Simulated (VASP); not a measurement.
Here is a VASP 6.6.1 calculation.

INCAR

```
PREC = Accurate
ENCUT = 520
EDIFF = 1E-8
ISMEAR = -1
SIGMA = 0.15
LREAL = F
LASPH = T
NELM = 80
ALGO = Fast
ISIF = 2
LWAVE = F
LCHARG = F
GGA = CA
NBANDS = 16
IBRION = 8
NSW = 1
```

File KPOINTS:

```
regular mesh
0
Gamma
  14 14 14
```

The input POSCAR:

```
AlRu
1.0
    2.8899003266      0.0000000000      0.0000000000
    0.0000000000      2.8899003266      0.0000000000
    0.0000000000      0.0000000000      2.8899003266
Al Ru
1 1
Direct
    0.0000000000      0.0000000000      0.0000000000
    0.5000000000      0.5000000000      0.5000000000
```

Potentials or basis: VASP PAW LDA potentials, release 64 (Al, Ru_pv).

Run with:

```sh
$ cat potpaw_LDA.64/Al/POTCAR potpaw_LDA.64/Ru_pv/POTCAR > POTCAR
$ mpirun -np 1 vasp_std > vasp.out
```

Question: What does it give for the highest phonon frequency at Γ?

Answer: 371 cm⁻¹.

Phonon frequencies in cm⁻¹ (negative: imaginary):
```csv
q point,frequencies
"(0.000, 0.000, 0.000)",0 0 0 371 371 371
```

Caveat: the cell stands under pressure or tension, which shifts response properties.

The LDA phonon run behind this needed 89 s of wall time on one MPI rank of Intel Xeon 6975P-C (Granite Rapids). The host was shared, so the time is rough.
